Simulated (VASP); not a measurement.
Here is a VASP 6.6.1 calculation.

The input INCAR:

```
PREC = Accurate
ENCUT = 520
EDIFF = 1E-7
ISMEAR = 0
SIGMA = 0.01
LREAL = F
LASPH = T
NELM = 60
ALGO = Normal
ISIF = 2
LWAVE = F
LCHARG = F
GGA = PE
NBANDS = 16
```

File KPOINTS:

```
Automatic mesh
0
Gamma
  6 6 6
```

Contents of POSCAR:

```
CuI
1.0
    0.0000000000      3.0120429050      3.0120429050
    3.0120429050      0.0000000000      3.0120429050
    3.0120429050      3.0120429050      0.0000000000
Cu I
1 1
Direct
    0.2500000000      0.2500000000      0.2500000000
    0.0000000000      0.0000000000      0.0000000000
```

Potentials or basis: VASP PAW PBE potentials, release 64 (Cu, I).

The run is started by

```bash
$ cat potpaw_PBE.64/Cu/POTCAR potpaw_PBE.64/I/POTCAR > POTCAR
$ mpirun -np 1 vasp_std > vasp.out
```

(1) What does it give for the pressure?

(2) What does it give for the band gap on the k mesh?

Answers

(1) 1.2 GPa.

(2) 1.19 eV.

Caveat: spin-orbit coupling is left out, which moves the levels of the heavy elements.

Time and hardware: the PBE single point behind this (2 atoms in its input) took 18 s on one MPI rank of Intel Xeon Platinum 8259CL (Skylake/Cascade Lake). The host was shared, so the time is rough.
